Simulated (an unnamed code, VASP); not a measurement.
## Two plane-wave programs on CuAu

```
Cu Au
1.0
     3.08648    0.00000    0.00000
     0.00000    3.08648    0.00000
     0.00000    0.00000    3.13848
Cu Au
1 1
Cartesian
  1.5432 1.5432 1.5692
  0.0000 0.0000 0.0000
```

Alike in both runs: functional PBE; k mesh 6 × 6 × 6; occupations gaussian, width 0.1 eV; no spin polarisation.

The unnamed code relaxed the structure, and its values are those at the end. VASP's run is a single point on that final structure, the one shown.

|  | VASP | unnamed code |
| --- | --- | --- |
| version | VASP 6.6.1 | unnamed code |
| potentials or method | VASP PAW PBE potentials, release 64 (Cu, Au) | scalar-relativistic, plane waves, PAW |
| plane-wave cutoff (eV) | 520 | 420 |
| valence electrons in the cell | 22 | 38 |

```csv
,VASP,unnamed code,unnamed code less VASP
gap on the k mesh at the Fermi level (eV),none,none,-
pressure (GPa),0.0,0.0,+0.08
```

A gap of «none» marks a metal or a gap that the smearing closes. The functional is the same, so the differences come from potentials, cutoffs and numerics. VASP's potentials hold 22 valence electrons a cell and the unnamed code's 38, so a difference there can come from the potentials and not from the codes.

Neither program's run includes spin-orbit coupling.

Run times:

- unnamed code: 20 s of wall time on 1 thread of an Arm Neoverse V2, started by `dft run input.yaml --threads 1 --pin off --max-ram 2560MiB --backend cpu --events-out ev --progress --plain --runs-dir out`.

Each run was timed once on a shared host, so it is rough. The unnamed code's time covers its whole relaxation, of 11 steps. The unnamed code was a development build. These times show the scale of the cost.
